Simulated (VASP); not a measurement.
ZrS2: single point with r2SCAN

ZrS2, a slab with vacuum:

```
Zr S
1.0
     3.63275    0.00000    0.00000
    -1.81638    3.14606    0.00000
     0.00000    0.00000   18.00000
Zr S
1 2
Direct
  0.00000 0.00000 0.50000
  0.33333 0.66667 0.58045
  0.66667 0.33333 0.41955
```

- Program: VASP 6.6.1
- Task: single point
- Functional: r2SCAN
- Potentials or basis: VASP PAW PBE potentials, release 64 (Zr_sv, S)
- Cutoff: 440 eV
- k mesh: 9 × 9 × 1
- Occupations: fermi-dirac, width 0.05 eV
- Spin: no spin polarisation
- Dipole correction: no
- Further INCAR settings: ALGO = Normal; EDIFF = 1e-06; NBANDS = 19

```yaml
Largest_force: 0.180 eV/Å
Band_gap_on_the_k_mesh: 1.46 eV (least direct gap 2.02 eV)
```

Forces on the atoms (eV/Å):
```
Zr   0.000  0.000  0.000
S    0.000  0.000  0.180
S    0.000  0.000 -0.180
```

Levels at points of the mesh, in eV from the valence-band top:
```
           k point  band 9  band 10  band 11  band 12  band 13  band 14  band 15  band 16
(0.00, 0.00, 0.00)   -2.77    -0.91     0.00     0.00     2.02     2.02     3.01     5.68
```

It took 7.7 min on 1 thread of Intel Xeon 8481C, with other jobs on the host, peak memory 0.34 GiB.

Caveat: there is no dipole correction, which matters where the two faces differ; the PAW data sets were made with another functional, which shifts forces and pressure a little.
